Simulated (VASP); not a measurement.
# Ta2F (R-3m) in VASP: a series of runs

Ta2F is run at these levels: PBE; tasks: single point, relaxation of cell and atoms.

Everything below comes from runs of VASP 6.6.1. Logs are shortened: lines on timing, memory, paths and dates and some standing lists are left out, and cuts for length are marked.

## 1. The cell of the first run

Symmetry: R-3m, No. 166, trigonal system. Conventional cell: a = 3.206 Å, b = 3.206 Å, c = 16.344 Å, α = 90.00°, β = 90.00°, γ = 120.00°. Within 2.9 Å of Ta (site symmetry 3m) lie 3 F at 2.20 Å. Within 2.9 Å of F (site symmetry -3m) lie 6 Ta at 2.20 Å.

The cell was generated, and may not be a known phase.

## 2. Single point, PBE

INCAR

```
ALGO = Normal ; EDIFF = 1E-6
ENCUT = 520 ; GGA = PE
ISIF = 2 ; ISMEAR = 0
LASPH = T ; LCHARG = T
LELF = T ; LREAL = F
LVHAR = T ; LWAVE = F
NBANDS = 22 ; NELM = 80
PREC = Accurate ; SIGMA = 0.1
```

KPOINTS

```
k-points
0
Gamma
  6 6 6
```

POSCAR

```
Ta2F
1.0
    1.6029987900      0.9254917800      5.4479524900
   -1.6029987900      0.9254917800      5.4479524900
    0.0000000000     -1.8509835600      5.4479524900
Ta F
2 1
Direct
    0.7397471100      0.7397471100      0.7397471100
    0.2602528900      0.2602528900      0.2602528900
    0.0000000000      0.0000000000      0.0000000000
```

Potentials or basis: VASP PAW PBE potentials, release 64 (Ta_pv, F).

On the command line:

```sh
cat potpaw_PBE.64/Ta_pv/POTCAR potpaw_PBE.64/F/POTCAR > POTCAR
mpirun -np 1 vasp_std > vasp.out
```

OUTCAR:

```text
EDIFF = 1E-6
   ENCUT = 520
   GGA = PE
   ISIF = 2
   ISMEAR = 0
   LASPH = T
   LREAL = F
   NELM = 80
   PREC = Accurate

 ion  position               nearest neighbor table
   1  0.740  0.740  0.740-   3 2.20   3 2.20   3 2.20   2 3.02   2 3.02   2 3.02   2 3.58   2 3.58
                             2 3.58
   2  0.260  0.260  0.260-   3 2.20   3 2.20   3 2.20   1 3.02   1 3.02   1 3.02   1 3.58   1 3.58
                             1 3.58
   3  0.000  0.000  0.000-   1 2.20   2 2.20   1 2.20   1 2.20   2 2.20   2 2.20

  LATTYP: Found a trigonal (rhomboedric) cell.
 ALAT       =     5.7538097369
 COS(alpha) =     0.8447665216

  Lattice vectors:

 A1 = (   1.6029987900,   0.9254917800,   5.4479524900)
 A2 = (  -1.6029987900,   0.9254917800,   5.4479524900)
 A3 = (   0.0000000000,  -1.8509835600,   5.4479524900)

Analysis of symmetry for initial positions (statically):
=====================================================================
 Subroutine PRICEL returns:
 Original cell was already a primitive cell.

 Routine SETGRP: Setting up the symmetry group for a
 trigonal (rhombohedral) supercell.

 Subroutine GETGRP returns: Found 12 space group operations
 (whereof 12 operations were pure point group operations)
 out of a pool of 12 trial point group operations.

The static configuration has the point symmetry D_3d.

Analysis of symmetry for dynamics (positions and initial velocities):
=====================================================================
 Subroutine PRICEL returns:
 Original cell was already a primitive cell.

 Routine SETGRP: Setting up the symmetry group for a
 trigonal (rhombohedral) supercell.

 Subroutine GETGRP returns: Found 12 space group operations
 (whereof 12 operations were pure point group operations)
 out of a pool of 12 trial point group operations.

The dynamic configuration has the point symmetry D_3d.

 Subroutine INISYM returns: Found 12 space group operations
 (whereof 12 operations are pure point group operations),
 and found     1 'primitive' translations

----------------------------------------------------------------------------------------

                                     Primitive cell

  volume of cell :      48.4943

  direct lattice vectors                    reciprocal lattice vectors
     1.602998790  0.925491780  5.447952490     0.311915395  0.180084438  0.061185066
    -1.602998790  0.925491780  5.447952490    -0.311915395  0.180084438  0.061185066
     0.000000000 -1.850983560  5.447952490     0.000000000 -0.360168875  0.061185066

  length of vectors
     5.753809737  5.753809737  5.753809736     0.365328934  0.365328934  0.365328935

  position of ions in fractional coordinates (direct lattice)
     0.739747110  0.739747110  0.739747110
     0.260252890  0.260252890  0.260252890
     0.000000000  0.000000000  0.000000000

  ion indices of the primitive-cell ions
   primitive index   ion index
                 1           1
                 2           2
                 3           3

----------------------------------------------------------------------------------------

 KPOINTS: k-points

Automatic generation of k-mesh.
 Grid dimensions read from file:
 generate k-points for:    6    6    6

 Generating k-lattice:

  Cartesian coordinates                     Fractional coordinates (reciprocal lattice)
     0.051985899  0.030014073  0.010197511     0.166666667  0.000000000  0.000000000
    -0.051985899  0.030014073  0.010197511     0.000000000  0.166666667  0.000000000
     0.000000000 -0.060028146  0.010197511     0.000000000  0.000000000  0.166666667

  Length of vectors
     0.060888156  0.060888156  0.060888156

  Shift w.r.t. Gamma in fractional coordinates (k-lattice)
     0.000000000  0.000000000  0.000000000

 Subroutine IBZKPT returns following result:
 ===========================================

 Found     32 irreducible k-points:

 Following reciprocal coordinates:
            Coordinates               Weight
  0.000000  0.000000  0.000000      1.000000
  0.166667 -0.000000  0.000000      6.000000
  0.333333  0.000000  0.000000      6.000000
  0.500000  0.000000  0.000000      3.000000
  0.166667  0.166667  0.000000      6.000000
  0.333333  0.166667  0.000000     12.000000
[... 16 lines left out ...]
  0.500000  0.500000  0.166667      6.000000
 -0.333333  0.500000  0.166667     12.000000
 [... further k-points ...]
   k-points           NKPTS =     32   k-points in BZ     NKDIM =     32   number of bands    NBANDS=     22
   number of dos      NEDOS =    301   number of ions     NIONS =      3
   total plane-waves  NPLWV = 110592
   dimension x,y,z NGX =    48 NGY =   48 NGZ =   48
   dimension x,y,z NGXF=    96 NGYF=   96 NGZF=   96
   ions per type =               2   1
   NGX,Y,Z   is equivalent  to a cutoff of  13.87, 13.87, 13.87 a.u.
   NGXF,Y,Z  is equivalent  to a cutoff of  27.74, 27.74, 27.74 a.u.
 SYSTEM =  unknown system
   PREC   = accura    normal or accurate (medium, high low for compatibility)
   ISTART =      0    job   : 0-new  1-cont  2-samecut
   ICHARG =      2    charge: 1-file 2-atom 10-const
   ISPIN  =      1    spin polarized calculation?
   LNONCOLLINEAR =      F non collinear calculations
   LSORBIT =      F    spin-orbit coupling
   LASPH  =      T    aspherical Exc in radial PAW
   ENCUT  =  520.0 eV  38.22 Ry    6.18 a.u.  10.70 10.70 10.70*2*pi/ulx,y,z
   NELM   =     80;   NELMIN=  2; NELMDL= -5     # of ELM steps
   EDIFF  = 0.1E-05   stopping-criterion for ELM
   LREAL  =      F    real-space projection
   EDIFFG = 0.1E-04   stopping-criterion for IOM
   NSW    =      0    number of steps for IOM
   IBRION =     -1    ionic relax: 0-MD 1-quasi-New 2-CG
   NFREE  =      0    steps in history (QN), initial steepest desc. (CG)
   ISIF   =      2    stress and relaxation
   ISYM   =      2    0-nonsym 1-usesym 2-fastsym
   POTIM  = 0.5000    time-step for ionic-motion
   TEBEG  =    0.0;   TEEND  =   0.0 temperature during run
   PSTRESS=    0.0 pullay stress
   NELECT =      29.0000    total number of electrons
   NUPDOWN=      -1.0000    fix difference up-down
   EMIN   =  10.00;   EMAX   =-10.00  energy-range for DOS
   EFERMI =   0.00;   METHOD = LEGACY
   ISMEAR =     0;   SIGMA  =   0.10  broadening in eV -4-tet -1-fermi 0-gaus
   EFERMI_NEDOS =   21; number of points for ismear=-14 and -15
   IALGO  =     38    algorithm
   IMIX   =      4    mixing-type and parameters
     AMIX     =   0.40;   BMIX     =  1.00
     AMIX_MAG =   1.60;   BMIX_MAG =  1.00
  volume/ion in A,a.u.               =      16.16       109.09
  Fermi-wavevector in a.u.,A,eV,Ry     =   1.379253  2.606411 25.882905  1.902340
  Thomas-Fermi vector in A             =   2.504240
   LORBIT       =      0    0 simple, 1 ext, 2 COOP (PROOUT), +10 PAW based schemes
   GGA     = PE    functional components
   LHFCALC =     F    Hartree Fock is set to
   AEXX    =    0.0000 exact exchange contribution
   IVDW    =     0    specifies the selected vdW correction
   LEPSILON=     F    determine dielectric tensor
   LRPA    =     F    only Hartree local field effects (RPA)
 non-spin polarized calculation
 Gauss-broadening in eV      SIGMA  =   0.10
  energy-cutoff  :      520.00
  volume of cell :       48.49
 maximum number of plane-waves:      1322
 NGX is ok and might be reduce to    48

 number of electron      28.9999997 magnetization

 Free energy of the ion-electron system (eV)
  ---------------------------------------------------
  ext. energy  EPLUGINS =         0.00000000
  ---------------------------------------------------
  free energy    TOTEN  =       -23.76581659 eV

  energy without entropy =      -23.75085095  energy(sigma->0) =      -23.75833377

 E-fermi :   5.8306     XC(G=0): -11.8480

 val. band max:        5.8260033889   @ k =   0.1667   0.1667   0.0000
 cond. band min:       5.8335925313   @ k =   0.3333   0.1667   0.1667
 fundamental gap:      0.0075891424
 Fermi energy:         5.8305554384

 k-point     1 :       0.0000    0.0000    0.0000
  band No.  band energies     occupation
      1     -30.1249      2.00000
      2     -29.5059      2.00000
      3     -29.5059      2.00000
      4     -29.4316      2.00000
      5     -29.4316      2.00000
      6     -29.3797      2.00000
[... 14 lines left out ...]
     21       9.6599      0.00000
     22       9.6599      0.00000

 k-point     2 :       0.1667   -0.0000    0.0000
  band No.  band energies     occupation
      1     -30.0903      2.00000
      2     -29.6307      2.00000
      3     -29.5422      2.00000
      4     -29.5279      2.00000
      5     -29.4453      2.00000
      6     -29.3874      2.00000
[... 14 lines left out ...]
     21       9.3153      0.00000
     22      10.6201      0.00000

 k-point     3 :       0.3333    0.0000    0.0000
  band No.  band energies     occupation
      1     -30.1012      2.00000
      2     -29.8331      2.00000
      3     -29.6326      2.00000
      4     -29.6088      2.00000
      5     -29.4782      2.00000
      6     -29.4347      2.00000
[... 14 lines left out ...]
     21       9.2051      0.00000
     22      10.8878      0.00000

 k-point     4 :       0.5000    0.0000    0.0000
  band No.  band energies     occupation
      1     -30.1735      2.00000
      2     -29.9076      2.00000
      3     -29.6403      2.00000
      4     -29.6038      2.00000
      5     -29.4960      2.00000
      6     -29.4887      2.00000
[... 14 lines left out ...]
     21      10.4269      0.00000
     22      11.7383      0.00000

 k-point     5 :       0.1667    0.1667    0.0000
  band No.  band energies     occupation
      1     -30.0875      2.00000
      2     -29.6350      2.00000
      3     -29.5459      2.00000
      4     -29.5258      2.00000
      5     -29.4416      2.00000
      6     -29.3885      2.00000
[... 417 lines left out ...]
 k-point    22 :      -0.1667    0.3333    0.1667
  band No.  band energies     occupation
      1     -30.1239      2.00000
      2     -29.8783      2.00000
      3     -29.7326      2.00000
      4     -29.6073      2.00000
      5     -29.5329      2.00000
      6     -29.4415      2.00000
[... 14 lines left out ...]
     21      10.3772      0.00000
     22      11.6690      0.00000

 k-point    23 :       0.5000    0.5000    0.1667
  band No.  band energies     occupation
      1     -30.1165      2.00000
      2     -29.8547      2.00000
      3     -29.6175      2.00000
      4     -29.5909      2.00000
      5     -29.4692      2.00000
      6     -29.4366      2.00000
[... 14 lines left out ...]
     21       9.2173      0.00000
     22       9.4749      0.00000

 k-point    24 :      -0.3333    0.5000    0.1667
  band No.  band energies     occupation
      1     -30.1375      2.00000
      2     -29.8866      2.00000
      3     -29.7247      2.00000
      4     -29.5940      2.00000
      5     -29.5169      2.00000
      6     -29.4549      2.00000
[... 14 lines left out ...]
     21      10.4339      0.00000
     22      11.0541      0.00000

 [... further k-points ...]

------------------------ aborting loop because EDIFF is reached ----------------------------------------

  FORCE on cell =-STRESS in cart. coord.  units (eV):
  Direction    XX          YY          ZZ          XY          YZ          ZX
  --------------------------------------------------------------------------------------
  -------------------------------------------------------------------------------------
  Total        2.0729375      2.0729375     -1.1823716      0.0000000     -0.0000000     -0.0000000
  in kB       68.4867365     68.4867361    -39.0637794      0.0000000     -0.0000000     -0.0000000
  external PRESSURE =      32.6365644 kB  Pullay stress =       0.0000000 kB

 VOLUME and BASIS-vectors are now :
 -----------------------------------------------------------------------------
  energy-cutoff  :      520.00
  volume of cell :       48.49
      direct lattice vectors                 reciprocal lattice vectors
     1.602998790  0.925491780  5.447952490     0.311915395  0.180084438  0.061185066
    -1.602998790  0.925491780  5.447952490    -0.311915395  0.180084438  0.061185066
     0.000000000 -1.850983560  5.447952490     0.000000000 -0.360168875  0.061185066

 POSITION                                       TOTAL-FORCE (eV/Angst)
 -----------------------------------------------------------------------------------
      0.00000      0.00000     12.09032         0.000000     -0.000000      3.983337
      0.00000      0.00000      4.25354         0.000000      0.000000     -3.983337
      0.00000      0.00000      0.00000         0.000000      0.000000     -0.000000
 -----------------------------------------------------------------------------------
    total drift:                               -0.000000     -0.000000      0.000000

  FREE ENERGIE OF THE ION-ELECTRON SYSTEM (eV)
  ---------------------------------------------------
  free  energy   TOTEN  =       -23.7658165946 eV

  energy  without entropy=      -23.7508509538  energy(sigma->0) =      -23.75833377
```

It took 98 s on 1 thread of Intel Xeon Platinum 8488C (Sapphire Rapids), shared host; peak memory 0.31 GiB.

What came out:

| Item | Value |
| --- | --- |
| Free energy | -23.7658 eV |
| Pressure | 3.3 GPa |
| Largest force | 3.983 eV/Å |
| Band gap on the k mesh | zero (an odd number of electrons rules out a gap without spin polarisation) |

Forces in eV/Å, atoms in the order of the input:
```
Ta   0.000  0.000  3.983
Ta   0.000  0.000 -3.983
F    0.000  0.000  0.000
```

Stress tensor (GPa, compression positive):
```
 6.85  0.00  0.00
 0.00  6.85  0.00
 0.00  0.00 -3.91
```

Levels at points of the mesh, in eV from the Fermi level:
| k point | band 11 | band 12 | band 13 | band 14 | band 15 | band 16 | band 17 | band 18 |
| --- | --- | --- | --- | --- | --- | --- | --- | --- |
| (0.00, 0.00, 0.00) | -5.93 | -2.33 | -0.99 | -0.99 | -0.80 | 1.06 | 1.06 | 1.18 |
| (0.50, 0.00, 0.00) | -3.57 | -1.94 | -1.19 | -1.04 | 0.10 | 0.95 | 1.59 | 1.77 |
| (0.50, 0.50, 0.00) | -3.84 | -2.35 | -2.22 | 0.05 | 0.83 | 2.16 | 2.29 | 2.84 |
| (0.50, 0.50, 0.50) | -3.99 | -3.95 | -1.24 | -0.77 | -0.77 | -0.74 | 1.02 | 1.02 |

Caveat: the k points lie up to 0.38 Å⁻¹ apart, too coarse for converged energies and pressures of a metal; spin-orbit coupling is left out, which moves the levels of the heavy elements; forces of over 1 eV/Å act on the atoms, so gaps and moduli don't describe the material at rest.

## 3. Single point, PBE

This run uses another cell than the first one, of 16.34 Å³/atom.

INCAR

```
SYSTEM = Ta2F
PREC = Accurate ; ENCUT = 520
EDIFF = 1E-6 ; ISMEAR = 0
SIGMA = 0.1 ; LREAL = .FALSE.
LASPH = .TRUE. ; NELM = 60
ALGO = Normal ; ISIF = 2
LWAVE = .FALSE. ; LCHARG = .FALSE.
GGA = PE ; NBANDS = 22
```

KPOINTS

```
Automatic mesh
0
G
  6 6 6
  0 0 0
```

POSCAR

```
Ta2F
1.0
    1.5746129234      0.9091031952      5.7066200855
   -1.5746129234      0.9091031952      5.7066200855
    0.0000000000     -1.8182063904      5.7066200855
Ta F
2 1
Direct
    0.7767610102      0.7767610102      0.7767610102
    0.2232389898      0.2232389898      0.2232389898
    0.0000000000      0.0000000000      0.0000000000
```

Potentials or basis: VASP PAW PBE potentials, release 64 (Ta_pv, F).

On the command line:

```sh
cat potpaw_PBE.64/Ta_pv/POTCAR potpaw_PBE.64/F/POTCAR > POTCAR
mpirun -np 1 vasp_std > vasp.out
```

Wall time 98 s (1 thread of Intel Xeon Platinum 8488C (Sapphire Rapids), shared host); peak memory 0.32 GiB.

The run converged. Its results:

```yaml
Free_energy: -26.7774 eV
Pressure: 0.1 GPa
Largest_force: 0.004 eV/Å
Band_gap_on_the_k_mesh: zero (an odd number of electrons rules out a gap without spin polarisation)
```

Forces on the atoms (eV/Å):
```
Ta   0.000  0.000  0.004
Ta   0.000  0.000 -0.004
F    0.000  0.000  0.000
```

Stress tensor (GPa, compression positive):
```
0.00 0.00 0.00
0.00 0.00 0.00
0.00 0.00 0.29
```

Levels at points of the mesh, in eV from the Fermi level:
| k point | band 11 | band 12 | band 13 | band 14 | band 15 | band 16 | band 17 | band 18 | band 19 | band 20 |
| --- | --- | --- | --- | --- | --- | --- | --- | --- | --- | --- |
| (0.00, 0.00, 0.00) | -6.26 | -3.58 | -0.40 | -0.40 | -0.18 | -0.18 | 0.86 | 2.99 | 2.99 | 3.74 |
| (0.50, 0.00, 0.00) | -3.38 | -3.28 | -2.09 | -0.10 | 0.73 | 1.46 | 2.06 | 4.31 | 4.47 | 5.39 |
| (0.50, 0.50, 0.00) | -3.80 | -2.71 | -2.40 | 0.14 | 1.22 | 1.75 | 2.77 | 4.04 | 4.29 | 4.35 |
| (0.50, 0.50, 0.50) | -4.63 | -4.42 | -0.42 | -0.42 | -0.29 | -0.29 | -0.16 | 2.25 | 3.42 | 3.42 |

Caveat: the k points lie up to 0.39 Å⁻¹ apart, too coarse for converged energies and pressures of a metal; spin-orbit coupling is left out, which moves the levels of the heavy elements.

## 4. Relaxation of cell and atoms, PBE

INCAR

```
PREC = Accurate ; ENCUT = 600
EDIFF = 1E-6 ; ISMEAR = 0
SIGMA = 0.1 ; LREAL = F
LASPH = T ; NELM = 60
ALGO = Normal ; ISIF = 3
LWAVE = F ; LCHARG = F
GGA = PE ; IBRION = 2
NSW = 90 ; EDIFFG = -0.04
```

KPOINTS

```
Automatic mesh
0
Gamma
  6 6 6
```

POSCAR

```
Ta2F
1.0
    1.6029987900      0.9254917800      5.4479524900
   -1.6029987900      0.9254917800      5.4479524900
    0.0000000000     -1.8509835600      5.4479524900
Ta F
2 1
Direct
    0.7397471100      0.7397471100      0.7397471100
    0.2602528900      0.2602528900      0.2602528900
    0.0000000000      0.0000000000      0.0000000000
```

On the command line:

```sh
cat potpaw_PBE.64/Ta_pv/POTCAR potpaw_PBE.64/F/POTCAR > POTCAR
mpirun -np 1 vasp_std > vasp.out
```

It took 12 min on 1 thread of Intel Xeon Platinum 8488C (Sapphire Rapids), shared host; peak memory 0.36 GiB.

It converged, with:

```
Free energy                           : -26.7790 eV
Relaxed volume                        : 16.33 Å³/atom
Relaxed cell                          : a = 6.001 Å, b = 6.001 Å, c = 6.001 Å, α = 30.38°, β = 30.38°, γ = 30.38°
Space group after relaxing (to 0.1 Å) : R-3m (No. 166)
Energy gained by relaxing             : 1003.1 meV/atom
Ionic steps                           : 17
Pressure after relaxing               : 0.3 GPa
Largest force after relaxing          : 0.011 eV/Å
Band gap on the k mesh                : zero (an odd number of electrons rules out a gap without spin polarisation)
```

Forces on the atoms (eV/Å):
```
Ta   0.000  0.000 -0.011
Ta   0.000  0.000  0.011
F    0.000  0.000  0.000
```

Stress tensor (GPa, compression positive):
```
0.36 0.00 0.00
0.00 0.36 0.00
0.00 0.00 0.05
```

Step by step:
| step | energy change (eV) | largest force (eV/Å) | pressure (GPa) | volume (Å³) |
| --- | --- | --- | --- | --- |
| 1 | 0.0000 | 3.9819 | 3.24 | 48.49 |
| 2 | -1.2133 | 2.6319 | -14.78 | 50.78 |
| 3 | -1.8638 | 2.3156 | -19.02 | 52.90 |
| 4 | -0.4290 | 6.6557 | 4.36 | 57.06 |
| 5 | -1.9914 | 2.2578 | -18.38 | 53.59 |
| 6 | -2.0121 | 0.8087 | -10.67 | 55.33 |
| 7 | -2.1106 | 1.5502 | -16.44 | 54.27 |
| 8 | -1.8944 | 5.6447 | 14.85 | 47.92 |
| 9 | -2.4175 | 0.7233 | -5.18 | 51.17 |
| 10 | -2.7643 | 0.2421 | -0.33 | 48.55 |
| 11 | -2.8841 | 0.0578 | 6.20 | 46.19 |
| 12 | -2.8840 | 0.0816 | 7.10 | 45.93 |
| 13 | -2.9513 | 0.9964 | -0.65 | 47.88 |
| 14 | -2.9516 | 0.9474 | -0.17 | 47.75 |
| 15 | -2.9923 | 0.5601 | -0.09 | 48.33 |
| 16 | -3.0092 | 0.0630 | 0.21 | 48.90 |
| 17 | -3.0094 | 0.0109 | 0.26 | 48.98 |

Final structure:
```
Ta F
1.0
     1.57227    0.90775    5.71935
    -1.57227    0.90775    5.71935
     0.00000   -1.81550    5.71935
Ta F
2 1
Direct
  0.77684 0.77684 0.77684
  0.22316 0.22316 0.22316
  0.00000 0.00000 0.00000
```

Levels at points of the mesh, in eV from the Fermi level:
```csv
k point,band 13,band 14,band 15,band 16,band 17,band 18
"(0.00, 0.00, 0.00)",-0.39,-0.39,-0.19,-0.19,0.86,2.99
"(0.50, 0.00, 0.00)",-2.10,-0.10,0.73,1.44,2.06,4.33
"(0.50, 0.50, 0.00)",-2.42,0.14,1.22,1.73,2.75,4.05
"(0.50, 0.50, 0.50)",-0.42,-0.42,-0.29,-0.29,-0.15,2.23
```

Caveat: the k points lie up to 0.39 Å⁻¹ apart in the final cell, too coarse for converged energies and pressures of a metal; spin-orbit coupling is left out, which moves the levels of the heavy elements.

(Continued in part 2 of 2.)

The gap in the log of VASP goes by the Fermi energy; the results here count the filled bands.